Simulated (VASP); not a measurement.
# Sr (Pm-3m) in VASP: a series of runs

Runs on Sr. Level: r2SCAN. Tasks: single point, relaxation of cell and atoms.

Everything below comes from runs of VASP 6.6.1. Logs are shortened: lines on timing, memory, paths and dates and some standing lists are left out, and cuts for length are marked.

### Step 1. The cell of the first run

Symmetry: Pm-3m, No. 221, cubic system. The conventional cell has a = 2.632 Å, b = 2.632 Å, c = 2.632 Å, α = 90.00°, β = 90.00°, γ = 90.00°. Sr (site symmetry m-3m) has 6 Sr at 2.63 Å within 3.5 Å.

This isn't the form of Sr at room conditions, which is fcc.

### Step 2. Single point, r2SCAN

Contents of POSCAR:

```
Sr
1.0
    2.6317315363      0.0000000000      0.0000000000
    0.0000000000      2.6317315363      0.0000000000
    0.0000000000      0.0000000000      2.6317315363
Sr
1
Direct
    0.0000000000      0.0000000000      0.0000000000
```

Contents of INCAR.step1:

```
PREC = Accurate ; ENCUT = 550
ISMEAR = 0 ; SIGMA = 0.05
LREAL = F ; LASPH = T
NELM = 120 ; NBANDS = 11
GGA = PE ; ALGO = Normal
EDIFF = 1E-5 ; LWAVE = T
LCHARG = F ; GGA_COMPAT = F
```

Contents of INCAR.step2:

```
PREC = Accurate ; ENCUT = 550
EDIFF = 1E-6 ; ISMEAR = 0
SIGMA = 0.05 ; LREAL = F
LASPH = T ; NELM = 120
ALGO = Normal ; ISIF = 2
LWAVE = F ; LCHARG = F
METAGGA = R2SCAN ; LMIXTAU = T
NBANDS = 11 ; ISTART = 1
GGA_COMPAT = F
```

Contents of KPOINTS:

```
regular mesh
0
Gamma
  5 5 5
```

Potentials or basis: VASP PAW PBE potentials, release 64 (Sr_sv).

Command:

```console
$ cat potpaw_PBE.64/Sr_sv/POTCAR > POTCAR
$ cp INCAR.step1 INCAR
$ mpirun -np 1 vasp_std > vasp.out
$ cp INCAR.step2 INCAR
$ mpirun -np 1 vasp_std > vasp.out
```

OUTCAR:

```text
PREC = Accurate
   ENCUT = 550
   EDIFF = 1E-6
   ISMEAR = 0
   LREAL = F
   LASPH = T
   NELM = 120
   ISIF = 2
   METAGGA = R2SCAN
   ISTART = 1

 ion  position               nearest neighbor table
   1  0.000  0.000  0.000-

  LATTYP: Found a simple cubic cell.
 ALAT       =     2.6317315363

  Lattice vectors:

 A1 = (   2.6317315363,   0.0000000000,   0.0000000000)
 A2 = (   0.0000000000,   2.6317315363,   0.0000000000)
 A3 = (   0.0000000000,   0.0000000000,   2.6317315363)

Analysis of symmetry for initial positions (statically):
=====================================================================
 Subroutine PRICEL returns:
 Original cell was already a primitive cell.

 Routine SETGRP: Setting up the symmetry group for a
 simple cubic supercell.

 Subroutine GETGRP returns: Found 48 space group operations
 (whereof 48 operations were pure point group operations)
 out of a pool of 48 trial point group operations.

The static configuration has the point symmetry O_h .

Analysis of symmetry for dynamics (positions and initial velocities):
=====================================================================
 Subroutine PRICEL returns:
 Original cell was already a primitive cell.

 Routine SETGRP: Setting up the symmetry group for a
 simple cubic supercell.

 Subroutine GETGRP returns: Found 48 space group operations
 (whereof 48 operations were pure point group operations)
 out of a pool of 48 trial point group operations.

The dynamic configuration has the point symmetry O_h .

 Subroutine INISYM returns: Found 48 space group operations
 (whereof 48 operations are pure point group operations),
 and found     1 'primitive' translations

----------------------------------------------------------------------------------------

                                     Primitive cell

  volume of cell :      18.2274

  direct lattice vectors                    reciprocal lattice vectors
     2.631731536  0.000000000  0.000000000     0.379977967  0.000000000  0.000000000
     0.000000000  2.631731536  0.000000000     0.000000000  0.379977967  0.000000000
     0.000000000  0.000000000  2.631731536     0.000000000  0.000000000  0.379977967

  length of vectors
     2.631731536  2.631731536  2.631731536     0.379977967  0.379977967  0.379977967

  position of ions in fractional coordinates (direct lattice)
     0.000000000  0.000000000  0.000000000

  ion indices of the primitive-cell ions
   primitive index   ion index
                 1           1

----------------------------------------------------------------------------------------

 KPOINTS: regular mesh

Automatic generation of k-mesh.
 Grid dimensions read from file:
 generate k-points for:    5    5    5

 Generating k-lattice:

  Cartesian coordinates                     Fractional coordinates (reciprocal lattice)
     0.075995593  0.000000000  0.000000000     0.200000000  0.000000000  0.000000000
     0.000000000  0.075995593  0.000000000     0.000000000  0.200000000  0.000000000
     0.000000000  0.000000000  0.075995593     0.000000000  0.000000000  0.200000000

  Length of vectors
     0.075995593  0.075995593  0.075995593

  Shift w.r.t. Gamma in fractional coordinates (k-lattice)
     0.000000000  0.000000000  0.000000000

 Subroutine IBZKPT returns following result:
 ===========================================

 Found     10 irreducible k-points:

 Following reciprocal coordinates:
            Coordinates               Weight
  0.000000  0.000000  0.000000      1.000000
  0.200000  0.000000  0.000000      6.000000
  0.400000  0.000000  0.000000      6.000000
  0.200000  0.200000  0.000000     12.000000
  0.400000  0.200000  0.000000     24.000000
  0.400000  0.400000  0.000000     12.000000
  0.200000  0.200000  0.200000      8.000000
  0.400000  0.200000  0.200000     24.000000
  0.400000  0.400000  0.200000     24.000000
  0.400000  0.400000  0.400000      8.000000
   k-points           NKPTS =     10   k-points in BZ     NKDIM =     10   number of bands    NBANDS=     11
   number of dos      NEDOS =    301   number of ions     NIONS =      1
   total plane-waves  NPLWV =   8000
   dimension x,y,z NGX =    20 NGY =   20 NGZ =   20
   dimension x,y,z NGXF=    40 NGYF=   40 NGZF=   40
   ions per type =               1
   NGX,Y,Z   is equivalent  to a cutoff of  12.63, 12.63, 12.63 a.u.
   NGXF,Y,Z  is equivalent  to a cutoff of  25.27, 25.27, 25.27 a.u.
 SYSTEM =  unknown system
   PREC   = accura    normal or accurate (medium, high low for compatibility)
   ISTART =      1    job   : 0-new  1-cont  2-samecut
   ICHARG =      0    charge: 1-file 2-atom 10-const
   ISPIN  =      1    spin polarized calculation?
   LNONCOLLINEAR =      F non collinear calculations
   LSORBIT =      F    spin-orbit coupling
   LASPH  =      T    aspherical Exc in radial PAW
   ENCUT  =  550.0 eV  40.42 Ry    6.36 a.u.   5.03  5.03  5.03*2*pi/ulx,y,z
   NELM   =    120;   NELMIN=  2; NELMDL=  0     # of ELM steps
   EDIFF  = 0.1E-05   stopping-criterion for ELM
   LREAL  =      F    real-space projection
   EDIFFG = 0.1E-04   stopping-criterion for IOM
   NSW    =      0    number of steps for IOM
   IBRION =     -1    ionic relax: 0-MD 1-quasi-New 2-CG
   NFREE  =      0    steps in history (QN), initial steepest desc. (CG)
   ISIF   =      2    stress and relaxation
   ISYM   =      2    0-nonsym 1-usesym 2-fastsym
   POTIM  = 0.5000    time-step for ionic-motion
   TEBEG  =    0.0;   TEEND  =   0.0 temperature during run
   PSTRESS=    0.0 pullay stress
   NELECT =      10.0000    total number of electrons
   NUPDOWN=      -1.0000    fix difference up-down
   EMIN   =  10.00;   EMAX   =-10.00  energy-range for DOS
   EFERMI =   0.00;   METHOD = LEGACY
   ISMEAR =     0;   SIGMA  =   0.05  broadening in eV -4-tet -1-fermi 0-gaus
   EFERMI_NEDOS =   21; number of points for ismear=-14 and -15
   IALGO  =     38    algorithm
   IMIX   =      4    mixing-type and parameters
     AMIX     =   0.40;   BMIX     =  1.00
     AMIX_MAG =   1.60;   BMIX_MAG =  1.00
  volume/ion in A,a.u.               =      18.23       123.00
  Fermi-wavevector in a.u.,A,eV,Ry     =   1.340191  2.532593 24.437573  1.796111
  Thomas-Fermi vector in A             =   2.468523
   LORBIT       =      0    0 simple, 1 ext, 2 COOP (PROOUT), +10 PAW based schemes
   METAGGA = R2SCAN    functional components
   LHFCALC =     F    Hartree Fock is set to
   AEXX    =    0.0000 exact exchange contribution
   IVDW    =     0    specifies the selected vdW correction
   LEPSILON=     F    determine dielectric tensor
   LRPA    =     F    only Hartree local field effects (RPA)
 non-spin polarized calculation
 Gauss-broadening in eV      SIGMA  =   0.05
  energy-cutoff  :      550.00
  volume of cell :       18.23
 maximum number of plane-waves:       541
   NGX = 11   NGY = 11   NGZ = 11

 number of electron      10.0000000 magnetization

 Free energy of the ion-electron system (eV)
  ---------------------------------------------------
  ext. energy  EPLUGINS =         0.00000000
  ---------------------------------------------------
  free energy    TOTEN  =       -11.56796294 eV

  energy without entropy =      -11.56457085  energy(sigma->0) =      -11.56626690

 E-fermi :   7.0162     XC(G=0): -12.5162

 val. band max:        6.9820383721   @ k =   0.4000   0.2000   0.0000
 cond. band min:       7.2286186719   @ k =   0.2000   0.0000   0.0000
 fundamental gap:      0.2465802997
 Fermi energy:         7.0162418896

 k-point     1 :       0.0000    0.0000    0.0000
  band No.  band energies     occupation
      1     -31.4285      2.00000
      2      -9.7830      2.00000
      3      -9.7830      2.00000
      4      -9.7830      2.00000
      5       4.4754      2.00000
      6       6.7218      2.00000
      7       6.7218      2.00000
      8      19.7374      0.00000
      9      19.7374      0.00000
     10      19.7374      0.00000
     11      26.1884      0.00000

 k-point     2 :       0.2000    0.0000    0.0000
  band No.  band energies     occupation
      1     -31.1172      2.00000
      2     -11.8712      2.00000
      3      -9.5845      2.00000
      4      -9.5845      2.00000
      5       5.7196      2.00000
      6       7.2286      0.00000
      7       9.5435      0.00000
      8      16.4919      0.00000
      9      16.4919      0.00000
     10      20.0185      0.00000
     11      22.3586      0.00000

 k-point     3 :       0.4000    0.0000    0.0000
  band No.  band energies     occupation
      1     -30.5530      2.00000
      2     -14.4909      2.00000
      3      -9.2420      2.00000
      4      -9.2420      2.00000
      5       7.9472      0.00000
      6       8.2324      0.00000
      7      11.6131      0.00000
      8      13.4297      0.00000
      9      13.4297      0.00000
     10      20.5139      0.00000
     11      22.0961      0.00000

 k-point     4 :       0.2000    0.2000    0.0000
  band No.  band energies     occupation
      1     -30.8102      2.00000
      2     -11.6878      2.00000
      3     -11.5204      2.00000
      4      -9.3920      2.00000
      5       6.7070      2.00000
      6       8.7611      0.00000
      7      10.7748      0.00000
      8      13.9256      0.00000
      9      16.4627      0.00000
     10      17.4663      0.00000
     11      23.6432      0.00000

 k-point     5 :       0.4000    0.2000    0.0000
  band No.  band energies     occupation
      1     -30.2550      2.00000
      2     -14.1687      2.00000
      3     -11.1309      2.00000
      4      -9.0604      2.00000
      5       6.9820      1.66667
      6       8.9280      0.00000
      7      12.0566      0.00000
      8      13.9015      0.00000
      9      15.4649      0.00000
     10      17.7737      0.00000
     11      23.1885      0.00000

 k-point     6 :       0.4000    0.4000    0.0000
  band No.  band energies     occupation
      1     -29.7181      2.00000
      2     -13.6085      2.00000
      3     -13.5529      2.00000
      4      -8.7489      2.00000
      5       3.7464      2.00000
      6      10.1092      0.00000
      7      14.7220      0.00000
      8      14.9797      0.00000
      9      17.0688      0.00000
     10      17.2520      0.00000
     11      22.6539      0.00000

 k-point     7 :       0.2000    0.2000    0.2000
  band No.  band energies     occupation
      1     -30.5073      2.00000
      2     -11.4893      2.00000
      3     -11.2776      2.00000
      4     -11.2776      2.00000
      5       7.5102      0.00000
      6      10.9244      0.00000
      7      10.9244      0.00000
      8      13.8430      0.00000
      9      13.8430      0.00000
     10      15.3931      0.00000
     11      26.6047      0.00000

 k-point     8 :       0.4000    0.2000    0.2000
  band No.  band energies     occupation
      1     -29.9605      2.00000
      2     -13.8593      2.00000
      3     -10.9418      2.00000
      4     -10.8514      2.00000
      5       6.7832      2.00000
      6       9.6248      0.00000
      7      11.6864      0.00000
      8      12.4859      0.00000
      9      15.5689      0.00000
     10      19.4053      0.00000
     11      24.4460      0.00000

 k-point     9 :       0.4000    0.4000    0.2000
  band No.  band energies     occupation
      1     -29.4304      2.00000
      2     -13.3227      2.00000
      3     -13.2744      2.00000
      4     -10.4864      2.00000
      5       4.4128      2.00000
      6       9.6208      0.00000
      7      10.1130      0.00000
      8      14.0449      0.00000
      9      20.2941      0.00000
     10      20.3599      0.00000
     11      22.1824      0.00000

 k-point    10 :       0.4000    0.4000    0.4000
  band No.  band energies     occupation
      1     -28.9141      2.00000
      2     -12.8261      2.00000
      3     -12.7778      2.00000
      4     -12.7778      2.00000
      5       5.5617      2.00000
      6       6.5499      2.00000
      7       6.5499      2.00000
      8      15.5744      0.00000
      9      21.2422      0.00000
     10      21.2422      0.00000
     11      25.9611      0.00000

------------------------ aborting loop because EDIFF is reached ----------------------------------------

  FORCE on cell =-STRESS in cart. coord.  units (eV):
  Direction    XX          YY          ZZ          XY          YZ          ZX
  --------------------------------------------------------------------------------------
  -------------------------------------------------------------------------------------
  Total        7.1226045      7.1226045      7.1226045      0.0000000      0.0000000     -0.0000000
  in kB      626.0725402    626.0725402    626.0725402      0.0000000      0.0000000     -0.0000000
  external PRESSURE =     626.0725402 kB  Pullay stress =       0.0000000 kB

 VOLUME and BASIS-vectors are now :
 -----------------------------------------------------------------------------
  energy-cutoff  :      550.00
  volume of cell :       18.23
      direct lattice vectors                 reciprocal lattice vectors
     2.631731536  0.000000000  0.000000000     0.379977967  0.000000000  0.000000000
     0.000000000  2.631731536  0.000000000     0.000000000  0.379977967  0.000000000
     0.000000000  0.000000000  2.631731536     0.000000000  0.000000000  0.379977967

 POSITION                                       TOTAL-FORCE (eV/Angst)
 -----------------------------------------------------------------------------------
      0.00000      0.00000      0.00000         0.000000      0.000000      0.000000
 -----------------------------------------------------------------------------------
    total drift:                                0.000000      0.000000      0.000000

  FREE ENERGIE OF THE ION-ELECTRON SYSTEM (eV)
  ---------------------------------------------------
  free  energy   TOTEN  =       -11.5679629408 eV

  energy  without entropy=      -11.5645708519  energy(sigma->0) =      -11.56626690
```

Run time: 12 s. Hardware: 1 thread of Intel Xeon 8481C, shared host; peak memory 0.13 GiB.

What came out:

```yaml
Free_energy: -11.5680 eV
Pressure: 62.6 GPa
Band_gap_on_the_k_mesh: zero (bands 5 and 6 overlap by 1.40 eV)
```

Levels at points of the mesh, in eV from the Fermi level:
```csv
k point,band 2,band 3,band 4,band 5,band 6,band 7,band 8,band 9
"(0.00, 0.00, 0.00)",-16.80,-16.80,-16.80,-2.54,-0.29,-0.29,12.72,12.72
```

Caveat: the k points lie up to 0.48 Å⁻¹ apart, too coarse for converged energies and pressures of a metal; the PAW data sets were made with another functional, which shifts forces and pressure a little.

### Step 3. Relaxation of cell and atoms, r2SCAN

This run uses another cell than the first one, of 62.10 Å³/atom.

Contents of POSCAR:

```
Sr
1.0
    3.9600000000      0.0000000000      0.0000000000
    0.0000000000      3.9600000000      0.0000000000
    0.0000000000      0.0000000000      3.9600000000
Sr
1
Direct
    0.0000000000      0.0000000000      0.0000000000
```

Contents of INCAR.step1:

```
PREC     = Accurate       # precision mode
ENCUT    = 550            # plane-wave cutoff, eV
ISMEAR   = 0              # smearing method
SIGMA    = 0.05           # smearing width, eV
LREAL    = F              # projectors in reciprocal space
LASPH    = T              # aspherical terms in the spheres
NELM     = 120            # most SCF steps
GGA      = PE             # functional
ALGO     = Normal         # electronic algorithm
EDIFF    = 1E-5           # SCF threshold, eV
LWAVE    = T              # write WAVECAR
LCHARG   = F              # write CHGCAR
GGA_COMPAT= F            
IBRION   = 2              # ionic algorithm
ISIF     = 3              # what is computed and relaxed
EDIFFG   = -0.005         # ionic threshold
NELMIN   = 4            
NSW      = 100            # ionic steps
```

Contents of INCAR.step2:

```
PREC     = Accurate       # precision mode
ENCUT    = 550            # plane-wave cutoff, eV
EDIFF    = 1E-7           # SCF threshold, eV
ISMEAR   = 0              # smearing method
SIGMA    = 0.05           # smearing width, eV
LREAL    = F              # projectors in reciprocal space
LASPH    = T              # aspherical terms in the spheres
NELM     = 120            # most SCF steps
ALGO     = Normal         # electronic algorithm
ISIF     = 3              # what is computed and relaxed
LWAVE    = F              # write WAVECAR
LCHARG   = F              # write CHGCAR
METAGGA  = R2SCAN         # meta-GGA
LMIXTAU  = T            
IBRION   = 2              # ionic algorithm
NSW      = 60             # ionic steps
EDIFFG   = -0.02          # ionic threshold
ISTART   = 1            
GGA_COMPAT= F            
NELMIN   = 4
```

KPOINTS is that of step 2.

Potentials or basis: VASP PAW PBE potentials, release 64 (Sr_sv).

Command:

```console
$ cat potpaw_PBE.64/Sr_sv/POTCAR > POTCAR
$ cp INCAR.step1 INCAR
$ mpirun -np 1 vasp_std > vasp.out
$ cp INCAR.step2 INCAR
$ mpirun -np 1 vasp_std > vasp.out
```

Run time: 3.6 min. Hardware: 1 thread of Intel Xeon 8481C, shared host; peak memory 0.18 GiB.

The run converged, but its numbers aren't listed here, since they failed a check.

Caveat: the mesh shows a gap though the element is a metal; the volume moved by over 15 % at a fixed basis, so the end points are rough; the PAW data sets were made with another functional, which shifts forces and pressure a little.

(Part 1 of 2 ends here.)

The gap in the log of VASP goes by the Fermi energy; the results here count the filled bands.